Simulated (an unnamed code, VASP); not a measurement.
Two plane-wave programs on Cu5SnO2

```xyz
8
Lattice="3.1207 0.0000 0.0000 -1.5603 2.7026 0.0000 0.0000 0.0000 13.3771" Properties=species:S:1:pos:R:3 pbc="T T T"
Cu    1.5603    0.9009   10.0708
Cu    0.0000    1.8017    3.3062
Cu    1.5603    0.9009    4.9863
Cu    0.0000    0.0000    6.6885
Cu    0.0000    1.8017    8.3908
Sn    0.0000    0.0000    0.0000
O     1.5603    0.9009   12.2265
O     0.0000    1.8017    1.1505
```

Alike in both runs: functional PBE; k mesh 12 × 12 × 4; occupations gaussian, width 0.1 eV; no spin polarisation.

The unnamed code relaxed the structure, and its values are those at the end. VASP's run is a single point on that final structure, the one shown.

```csv
,VASP,unnamed code
version,VASP 6.6.1,unnamed code
potentials or method,"VASP PAW PBE potentials, release 64 (Cu, Sn_d, O)","scalar-relativistic, plane waves, PAW"
plane-wave cutoff (eV),520,420
valence electrons in the cell,81,121
```

The unnamed code gave:

```
gap on the k mesh at the Fermi level (eV) : none
pressure (GPa)                            : 0.0
rms of the force components (eV/Å)        : 0.000
```

Task: What did VASP give for the same quantities?

Result: gap on the k mesh at the Fermi level (eV): none; pressure (GPa): 0.4; rms of the force components (eV/Å): 0.017.

A gap of «none» marks a metal or a gap that the smearing closes. The functional is the same, so the differences come from potentials, cutoffs and numerics. VASP's potentials hold 81 valence electrons a cell and the unnamed code's 121, so a difference there can come from the potentials and not from the codes.

How long it took:

|  | unnamed code | VASP |
| --- | --- | --- |
| wall time | 76 s | not given |
| run on | 3 threads | 1 core |
| processor | Intel Xeon Platinum 8488C (Sapphire Rapids) | AMD EPYC 7R13 |
| launch command | `dft run input.yaml --threads 3 --pin off --max-ram 7680MiB --backend cpu --events-out ev --progress --plain --runs-dir out` | `mpirun -np 1 vasp_std > vasp.out` |

Each time is that of a single run on a shared host, so it is rough. The unnamed code's time covers its whole relaxation, of 6 steps. The unnamed code was a development build. These times show the scale of the cost.
